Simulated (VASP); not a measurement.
A run of VASP 6.6.1:

INCAR

```
SYSTEM = Cu
ALGO = Normal ; EDIFF = 1E-6
ENCUT = 600 ; GGA = CA
GGA_COMPAT = .FALSE. ; ISIF = 2
ISMEAR = 1 ; LASPH = .TRUE.
LCHARG = .FALSE. ; LREAL = .FALSE.
LWAVE = .FALSE. ; NBANDS = 18
NELM = 120 ; PREC = Accurate
SIGMA = 0.15
```

Contents of KPOINTS:

```
k-points
0
G
  14 14 13
  0 0 0
```

The input POSCAR:

```
Cu
1.0
    1.2184636900     -3.9763780100      0.0000000000
    1.2184636900      3.9763780100      0.0000000000
    0.0000000000      0.0000000000      2.4754955200
Cu
2
Direct
    0.1338666504      0.8661333496      0.2500000000
    0.8661333496      0.1338666504      0.7500000000
```

Potentials or basis: VASP PAW LDA potentials, release 64 (Cu).

The run is started by

```console
$ cat potpaw_LDA.64/Cu/POTCAR > POTCAR
$ mpirun -np 1 vasp_std > vasp.out
```

Hardware: 1 thread of Intel(R) Xeon(R) Processor (Emerald Rapids), on a shared host.

Estimate the wall time of this run.

Wall time 3.1 min on 1 thread of Intel(R) Xeon(R) Processor (Emerald Rapids), with other jobs on the host, peak memory 0.28 GiB. Counts: scf iterations 11, k points 399.
